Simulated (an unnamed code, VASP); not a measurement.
**In3Sb in VASP and in the unnamed code**

File INCAR:

```
SYSTEM = In3Sb
PREC = Accurate
ENCUT = 500
EDIFF = 1E-6
ISMEAR = 0
SIGMA = 0.1
LREAL = .FALSE.
LASPH = .TRUE.
NELM = 120
ALGO = Normal
ISIF = 2
LWAVE = .FALSE.
LCHARG = .TRUE.
GGA = PE
LELF = .TRUE.
LVHAR = .TRUE.
NBANDS = 30
GGA_COMPAT = .FALSE.
```

File KPOINTS:

```
Automatic mesh
0
G
  6 6 6
  0 0 0
```

File POSCAR:

```
In3Sb
1.0
   -2.4771524000      2.4771524000      4.5851318000
    2.4771524000     -2.4771524000      4.5851318000
    2.4771524000      2.4771524000     -4.5851318000
In Sb
3 1
Direct
    0.7500000000      0.2500000000      0.5000000000
    0.2500000000      0.7500000000      0.5000000000
    0.0000000000      0.0000000000      0.0000000000
    0.5000000000      0.5000000000      0.0000000000
```

Input for the unnamed code:

```yaml
crystal:
  lattice:
    - [-2.4771524, 2.4771524, 4.5851318]
    - [2.4771524, -2.4771524, 4.5851318]
    - [2.4771524, 2.4771524, -4.5851318]
  atoms:
    - { symbol: In, position: [0.75, 0.25, 0.5] }
    - { symbol: In, position: [0.25, 0.75, 0.5] }
    - { symbol: In, position: [0.0, 0.0, 0.0] }
    - { symbol: Sb, position: [0.5, 0.5, 0.0] }
basis:
  ecutwfc: 420
kpoints:
  mp_grid: { grid: [6, 6, 6] }
hamiltonian:
  xc: pbe
scf:
  occupations: { method: gaussian, width: 0.1 }
  lower_state_search: "off"
output:
  forces: true
  stress: true
  eigenvalues: true
```

Alike in both runs: task single point; functional PBE; k mesh 6 × 6 × 6; occupations gaussian, width 0.1 eV; no spin polarisation.

```csv
,VASP,unnamed code
version,VASP 6.6.1,unnamed code
potentials or method,"VASP PAW PBE potentials, release 64 (In_d, Sb)","scalar-relativistic, plane waves, PAW"
plane-wave cutoff (eV),500,420
valence electrons in the cell,44,54
```

The unnamed code gave:

* gap on the k mesh at the Fermi level (eV): none
* pressure (GPa): 0.2
* traceless stress, the component that is largest in VASP (GPa): 0.78

Problem. Estimate VASP's values.

Solution. gap on the k mesh at the Fermi level (eV): none; pressure (GPa): 0.1; traceless stress, the component that is largest in VASP (GPa): 0.78.

A gap of «none» marks a metal or a gap that the smearing closes. VASP's potentials hold 44 valence electrons a cell and the unnamed code's 54, so a difference there can come from the potentials and not from the codes.

Spin-orbit coupling is off throughout.

Run times:

|  | VASP | unnamed code |
| --- | --- | --- |
| wall time | not given | 3.4 s |
| run on | 1 core | 1 thread |
| processor | virtual AMD Turin | Intel Xeon Gold 6455B (Sapphire Rapids) |
| launch command | `mpirun -np 1 vasp_std > vasp.out` | `dft run input.yaml --threads 1 --pin off --max-ram 3072MiB --backend cpu --events-out ev --progress --plain --runs-dir out` |

Each time is that of a single run on a host shared with other jobs, which can slow it. A run may also have computed things that aren't shown. The unnamed code was a development build.
